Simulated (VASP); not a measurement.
Input of a VASP 6.6.1 run:

Contents of INCAR:

```
SYSTEM = Sc
ALGO = Normal
EDIFF = 1E-6
EDIFFG = -0.002
ENCUT = 600
GGA = PS
IBRION = 2
ISIF = 3
ISMEAR = -1
LASPH = .True.
LCHARG = .False.
LREAL = .False.
LWAVE = .False.
NELM = 60
NSW = 100
PREC = Accurate
PSTRESS = 100.0
SIGMA = 0.1
```

File KPOINTS:

```
k-points
0
Gamma
  16 16 10
  0 0 0
```

File POSCAR:

```
Sc
1.0
    3.2753515856      0.0000000000      0.0000000000
   -1.6376757928      2.8365376795      0.0000000000
    0.0000000000      0.0000000000      5.1058059260
Sc
2
Direct
    0.3333333333      0.6666666667      0.2500000000
    0.6666666667      0.3333333333      0.7500000000
```

Potentials or basis: VASP PAW PBE potentials, release 64 (Sc_sv).

Launch:

```sh
$ cat potpaw_PBE.64/Sc_sv/POTCAR > POTCAR
$ mpirun -np 1 vasp_std > vasp.out
```

Problem. Estimate the relaxed cell.

Solution. a = 3.133 Å, b = 3.133 Å, c = 4.854 Å, α = 90.00°, β = 90.00°, γ = 120.00°.

Problem. Estimate the relaxed volume.

Solution. 20.62 Å³/atom.

Problem. Predict the band gap on the k mesh.

Solution. Zero (bands 11 and 12 overlap by 1.79 eV).

Problem. What does it give for the space group after relaxing (to 0.1 Å)?

Solution. P6_3/mmc (No. 194).

The path:
```tsv
step	energy change (eV)	largest force (eV/Å)	pressure (GPa)	volume (Å³)
1	0.0000	0.0000	0.05	47.44
2	0.4543	0.0000	17.86	38.03
3	0.1749	0.0000	9.95	41.29
4	0.1822	0.0000	10.21	41.17
5	0.1729	0.0000	9.89	41.32
6	0.1730	0.0000	9.86	41.31
7	0.1761	0.0000	9.98	41.26
8	0.1772	0.0000	10.01	41.25
```

Caveat: the cell is relaxed towards a set pressure, so the run minimises the enthalpy, not the energy; the PAW data sets were made with another functional, which shifts forces and pressure a little.

Time and hardware: the PBEsol cell relaxation behind this (2 atoms in its input) took 19 min of wall time on one MPI rank of virtual AMD Turin. The host was shared with other jobs, which can slow a run.
